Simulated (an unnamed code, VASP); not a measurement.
# Na: VASP beside the unnamed code

```
CELL_PARAMETERS angstrom
3.81657 0.00000 0.00000
-1.90829 3.30525 0.00000
0.00000 0.00000 6.23498
ATOMIC_POSITIONS crystal
Na 0.33333 0.66667 0.25000
Na 0.66667 0.33333 0.75000
```

Change from the starting cell: volume scaled by 1.04.

Alike in both runs: task single point; functional PBE; k mesh 13 × 13 × 7; occupations fermi-dirac, width 0.05 eV; no spin polarisation.

|  | VASP | unnamed code |
| --- | --- | --- |
| version | VASP 6.6.1 | unnamed code |
| potentials or method | VASP PAW PBE potentials, release 64 (Na_pv), cutoff 520 eV | all-electron LAPW, scalar-relativistic |

```csv
,VASP,unnamed code,unnamed code less VASP
pressure (GPa),-0.4,-0.4,+0.01
"traceless stress, the component that is largest in VASP (GPa)",0.07,0.07,0.000
```

The unnamed code ran all-electron here, and VASP with PAW potentials.

Run times:

|  | VASP | unnamed code |
| --- | --- | --- |
| wall time | not given | 3.3 s |
| run on | 1 core | 1 thread |
| processor | virtual AMD Turin | Intel Xeon 6975P-C (Granite Rapids) |
| launch command | `mpirun -np 1 vasp_std > vasp.out` | `dft run input.yaml --threads 1 --pin off --max-ram 3072MiB --backend cpu --events-out ev --progress --plain --runs-dir out` |

Each time is that of a single run on a shared host, so it is rough. A run may also have computed things that aren't shown. The unnamed code was a development build. These times show the scale of the cost.
